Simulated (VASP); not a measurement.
# Hf (P-1) in VASP: electric field gradients with PBEsol

Aim: the electric field gradients of Hf with PBEsol.

Everything below comes from runs of VASP 6.6.1. Logs are shortened: lines on timing, memory, paths and dates and some standing lists are left out, and cuts for length are marked.

## 1. The cell of the first run

The typed cell holds 2 atoms: a = 3.197 Å, b = 3.238 Å, c = 5.059 Å, α = 90.62°, β = 91.71°, γ = 121.27°.

## 2. Electric field gradients, PBEsol (equal xy, yz and zx shear strains of -3 %)

The input, INCAR:

```
SYSTEM = Hf
PREC = Accurate ; ENCUT = 520
EDIFF = 1E-8 ; ISMEAR = -1
SIGMA = 0.05 ; LREAL = .FALSE.
LASPH = .TRUE. ; NELM = 100
ALGO = Normal ; ISIF = 2
LWAVE = .FALSE. ; LCHARG = .FALSE.
GGA = PS ; LEFG = .TRUE.
NBANDS = 17
```

The input, KPOINTS:

```
regular mesh
0
G
  13 13 7
  0 0 0
```

The input, POSCAR:

```
Hf
1.0
    3.1966985242     -0.0479504779     -0.0479504779
   -1.6398755940      2.7923973691     -0.0175510930
   -0.0758670000     -0.0758670000      5.0578000000
Hf
2
Direct
    0.3333333333      0.6666666667      0.2500000000
    0.6666666667      0.3333333333      0.7500000000
```

Potentials or basis: VASP PAW PBE potentials, release 64 (Hf_pv).

On the command line:

```bash
cat potpaw_PBE.64/Hf_pv/POTCAR > POTCAR
mpirun -np 1 vasp_std > vasp.out
```

OUTCAR:

```text
SYSTEM = Hf
   PREC = Accurate
   ENCUT = 520
   EDIFF = 1E-8
   ISMEAR = -1
   LREAL = .FALSE.
   LASPH = .TRUE.
   NELM = 100
   ISIF = 2
   GGA = PS

 ion  position               nearest neighbor table
   1  0.333  0.667  0.250-   2 3.06   2 3.09   2 3.13   2 3.16   2 3.18   2 3.18
   2  0.667  0.333  0.750-   1 3.06   1 3.09   1 3.13   1 3.16   1 3.18   1 3.18

  LATTYP: Found a triclinic cell.
 ALAT       =     3.2383611707
 B/A-ratio  =     2.3503363894
 C/A-ratio  =     0.9873567314
 COS(alpha) =     0.0018735893
 COS(beta)  =     0.5191268021
 COS(gamma) =     0.6400101859

  Lattice vectors:

 A1 = (  -1.6398755940,   2.7923973691,  -0.0175510930)
 A2 = (  -0.0071856638,   5.6127112603,  -5.1408526639)
 A3 = (  -3.1966985242,   0.0479504779,   0.0479504779)

Analysis of symmetry for initial positions (statically):
=====================================================================
 Subroutine PRICEL returns:
 Original cell was already a primitive cell.

 Routine SETGRP: Setting up the symmetry group for a
 triclinic supercell.

 Subroutine GETGRP returns: Found  2 space group operations
 (whereof  2 operations were pure point group operations)
 out of a pool of  2 trial point group operations.

The static configuration has the point symmetry S_2 .

Analysis of symmetry for dynamics (positions and initial velocities):
=====================================================================
 Subroutine PRICEL returns:
 Original cell was already a primitive cell.

 Routine SETGRP: Setting up the symmetry group for a
 triclinic supercell.

 Subroutine GETGRP returns: Found  2 space group operations
 (whereof  2 operations were pure point group operations)
 out of a pool of  2 trial point group operations.

The dynamic configuration has the point symmetry S_2 .

 Subroutine INISYM returns: Found  2 space group operations
 (whereof  2 operations are pure point group operations),
 and found     1 'primitive' translations

----------------------------------------------------------------------------------------

                                     Primitive cell

  volume of cell :      44.7301

  direct lattice vectors                    reciprocal lattice vectors
     3.196698524 -0.047950478 -0.047950478     0.315717359  0.185456819  0.007517613
    -1.639875594  2.792397369 -0.017551093     0.005503274  0.361381688  0.005503274
    -0.075867000 -0.075867000  5.057800000     0.003012256  0.003012256  0.197804789

  length of vectors
     3.197417700  3.238361171  5.058937877     0.366235167  0.361465484  0.197850656

  position of ions in fractional coordinates (direct lattice)
     0.333333333  0.666666667  0.250000000
     0.666666667  0.333333333  0.750000000

  ion indices of the primitive-cell ions
   primitive index   ion index
                 1           1
                 2           2

----------------------------------------------------------------------------------------

 KPOINTS: regular mesh

Automatic generation of k-mesh.
 Grid dimensions read from file:
 generate k-points for:   13   13    7

 Generating k-lattice:

  Cartesian coordinates                     Fractional coordinates (reciprocal lattice)
     0.024285951  0.014265909  0.000578278     0.076923077  0.000000000  0.000000000
     0.000423329  0.027798591  0.000423329    -0.000000000  0.076923077  0.000000000
     0.000430322  0.000430322  0.028257827     0.000000000  0.000000000  0.142857143

  Length of vectors
     0.028171936  0.027805037  0.028264379

  Shift w.r.t. Gamma in fractional coordinates (k-lattice)
     0.000000000  0.000000000  0.000000000

 Subroutine IBZKPT returns following result:
 ===========================================

 Found    592 irreducible k-points:

 Following reciprocal coordinates:
            Coordinates               Weight
  0.000000  0.000000  0.000000      1.000000
  0.076923  0.000000 -0.000000      2.000000
  0.153846 -0.000000  0.000000      2.000000
  0.230769  0.000000 -0.000000      2.000000
  0.307692 -0.000000  0.000000      2.000000
  0.384615  0.000000 -0.000000      2.000000
[... 16 lines left out ...]
  0.153846  0.153846 -0.000000      2.000000
  0.230769  0.153846 -0.000000      2.000000
 [... further k-points ...]
   k-points           NKPTS =    592   k-points in BZ     NKDIM =    592   number of bands    NBANDS=     17
   number of dos      NEDOS =    301   number of ions     NIONS =      2
   total plane-waves  NPLWV =  23040
   dimension x,y,z NGX =    24 NGY =   24 NGZ =   40
   dimension x,y,z NGXF=    48 NGYF=   48 NGZF=   80
   ions per type =               2
   NGX,Y,Z   is equivalent  to a cutoff of  12.48, 12.32, 13.14 a.u.
   NGXF,Y,Z  is equivalent  to a cutoff of  24.96, 24.64, 26.29 a.u.
 SYSTEM =  Hf
   PREC   = accura    normal or accurate (medium, high low for compatibility)
   ISTART =      0    job   : 0-new  1-cont  2-samecut
   ICHARG =      2    charge: 1-file 2-atom 10-const
   ISPIN  =      1    spin polarized calculation?
   LNONCOLLINEAR =      F non collinear calculations
   LSORBIT =      F    spin-orbit coupling
   LASPH  =      T    aspherical Exc in radial PAW
   ENCUT  =  520.0 eV  38.22 Ry    6.18 a.u.   5.95  6.02  9.41*2*pi/ulx,y,z
   NELM   =    100;   NELMIN=  2; NELMDL= -5     # of ELM steps
   EDIFF  = 0.1E-07   stopping-criterion for ELM
   LREAL  =      F    real-space projection
   EDIFFG = 0.1E-06   stopping-criterion for IOM
   NSW    =      0    number of steps for IOM
   IBRION =     -1    ionic relax: 0-MD 1-quasi-New 2-CG
   NFREE  =      0    steps in history (QN), initial steepest desc. (CG)
   ISIF   =      2    stress and relaxation
   ISYM   =      2    0-nonsym 1-usesym 2-fastsym
   POTIM  = 0.5000    time-step for ionic-motion
   TEBEG  =    0.0;   TEEND  =   0.0 temperature during run
   PSTRESS=    0.0 pullay stress
   NELECT =      20.0000    total number of electrons
   NUPDOWN=      -1.0000    fix difference up-down
   EMIN   =  10.00;   EMAX   =-10.00  energy-range for DOS
   EFERMI =   0.00;   METHOD = LEGACY
   ISMEAR =    -1;   SIGMA  =   0.05  broadening in eV -4-tet -1-fermi 0-gaus
   EFERMI_NEDOS =   21; number of points for ismear=-14 and -15
   IALGO  =     38    algorithm
   IMIX   =      4    mixing-type and parameters
     AMIX     =   0.40;   BMIX     =  1.00
     AMIX_MAG =   1.60;   BMIX_MAG =  1.00
  volume/ion in A,a.u.               =      22.37       150.93
  Fermi-wavevector in a.u.,A,eV,Ry     =   1.251848  2.365650 21.322016  1.567124
  Thomas-Fermi vector in A             =   2.385776
   LORBIT       =      0    0 simple, 1 ext, 2 COOP (PROOUT), +10 PAW based schemes
   GGA     = PS    functional components
   LHFCALC =     F    Hartree Fock is set to
   AEXX    =    0.0000 exact exchange contribution
   IVDW    =     0    specifies the selected vdW correction
   LEPSILON=     F    determine dielectric tensor
   LRPA    =     F    only Hartree local field effects (RPA)
 non-spin polarized calculation
  energy-cutoff  :      520.00
  volume of cell :       44.73
 maximum number of plane-waves:      1223
   NGX = 11   NGY = 13   NGZ = 19

 number of electron      20.0000002 magnetization

 Free energy of the ion-electron system (eV)
  ---------------------------------------------------
  ext. energy  EPLUGINS =         0.00000000
  ---------------------------------------------------
  free energy    TOTEN  =       -20.96936189 eV

  energy without entropy =      -20.95574832  energy(sigma->0) =      -20.96255510

 E-fermi :   4.7503     XC(G=0): -11.3917

 val. band max:        4.7495528848   @ k =  -0.2308  -0.3077   0.4286
 cond. band min:       4.7509708365   @ k =   0.3846   0.2308   0.2857
 fundamental gap:      0.0014179517
 Fermi energy:         4.7503025325

 k-point     1 :       0.0000    0.0000    0.0000
  band No.  band energies     occupation
      1     -26.2742      2.00000
      2     -25.5367      2.00000
      3     -25.5022      2.00000
      4     -25.4087      2.00000
      5     -25.4023      2.00000
      6     -25.3627      2.00000
[... 9 lines left out ...]
     16       7.5160      0.00000
     17       9.9863      0.00000
[... 441 lines left out ...]
 k-point    24 :       0.2308    0.1538   -0.0000
  band No.  band energies     occupation
      1     -26.0167      2.00000
      2     -25.9131      2.00000
      3     -25.8683      2.00000
      4     -25.6589      2.00000
      5     -25.5270      2.00000
      6     -25.5218      2.00000
[... 9 lines left out ...]
     16       9.9509      0.00000
     17      10.7616      0.00000

 [... further k-points ...]

------------------------ aborting loop because EDIFF is reached ----------------------------------------

  FORCE on cell =-STRESS in cart. coord.  units (eV):
  Direction    XX          YY          ZZ          XY          YZ          ZX
  --------------------------------------------------------------------------------------
  -------------------------------------------------------------------------------------
  Total       -1.1156249     -1.1019064     -1.1788572      0.5724150      0.4251793      0.4304925
  in kB      -39.9603517    -39.4689722    -42.2252580     20.5032229     15.2294169     15.4197269
  external PRESSURE =     -40.5515273 kB  Pullay stress =       0.0000000 kB

 VOLUME and BASIS-vectors are now :
 -----------------------------------------------------------------------------
  energy-cutoff  :      520.00
  volume of cell :       44.73
      direct lattice vectors                 reciprocal lattice vectors
     3.196698524 -0.047950478 -0.047950478     0.315717359  0.185456819  0.007517613
    -1.639875594  2.792397369 -0.017551093     0.005503274  0.361381688  0.005503274
    -0.075867000 -0.075867000  5.057800000     0.003012256  0.003012256  0.197804789

 POSITION                                       TOTAL-FORCE (eV/Angst)
 -----------------------------------------------------------------------------------
     -0.04665      1.82665      1.23677         0.080088      0.002756      0.018663
      1.52761      0.84193      3.75553        -0.080088     -0.002756     -0.018663
 -----------------------------------------------------------------------------------
    total drift:                               -0.000000      0.000000     -0.000000

  FREE ENERGIE OF THE ION-ELECTRON SYSTEM (eV)
  ---------------------------------------------------
  free  energy   TOTEN  =       -20.9693618872 eV

  energy  without entropy=      -20.9557483215  energy(sigma->0) =      -20.96255510

 Electric field gradients (V/A^2)
---------------------------------------------------------------------
 ion       V_xx      V_yy      V_zz      V_xy      V_xz      V_yz
---------------------------------------------------------------------
   1     -42.183   -41.236    83.419     6.259    12.518    12.683
   2     -42.183   -41.236    83.419     6.259    12.518    12.683
---------------------------------------------------------------------

 Electric field gradients after diagonalization (V/A^2)
 (convention: |V_zz| > |V_xx| > |V_yy|)
----------------------------------------------------------------------
 ion       V_xx      V_yy      V_zz     asymmetry (V_yy - V_xx)/ V_zz
----------------------------------------------------------------------
   1     -47.989   -38.044    86.033       0.116
   2     -47.989   -38.044    86.033       0.116
----------------------------------------------------------------------

           NMR quadrupolar parameters

 Cq : quadrupolar parameter    Cq=e*Q*V_zz/h
 eta: asymmetry parameters     (V_yy - V_xx)/ V_zz
 Q  : nuclear electric quadrupole moment in mb (millibarn)
----------------------------------------------------------------------
 ion       Cq(MHz)       eta       Q (mb)
----------------------------------------------------------------------
   1       0.208       0.116       1.000
   2       0.208       0.116       1.000
----------------------------------------------------------------------
```

It used 270 s of CPU time on 1 thread of Intel(R) Xeon(R) Processor (Emerald Rapids), on a shared host.

What came out:

```yaml
Free_energy: -20.9694 eV
Pressure: -4.1 GPa
Largest_force: 0.082 eV/Å
Band_gap_on_the_k_mesh: zero (bands 10 and 11 overlap by 1.35 eV)
Largest_electric_field_gradient_by_atom: Hf +86.0 V/Å²
```

Forces on the atoms (eV/Å):
```
Hf   0.080  0.003  0.019
Hf  -0.080 -0.003 -0.019
```

Stress tensor (GPa, compression positive):
```
-4.00  2.05  1.54
 2.05 -3.95  1.52
 1.54  1.52 -4.22
```

Levels at points of the mesh, in eV from the Fermi level:
| k point | band 8 | band 9 | band 10 | band 11 | band 12 | band 13 |
| --- | --- | --- | --- | --- | --- | --- |
| (0.00, 0.00, 0.00) | -3.70 | 0.69 | 0.90 | 1.41 | 1.46 | 1.74 |

Electric field gradients, principal values (V/Å²):
```
atom    least   middle  greatest (by size)
1 Hf  -38.044  -47.989              86.033
2 Hf  -38.044  -47.989              86.033
```

Caveat: the cell differs from its parent crystal (equal xy, yz and zx shear strains of -3 %); the cell stands under tension; without QUAD_EFG the Cq values of the log hold for a quadrupole moment of 1 mb, not for the nuclei; the PAW data sets were made with another functional, which shifts forces and pressure a little; spin-orbit coupling is left out, which moves the levels of the heavy elements.
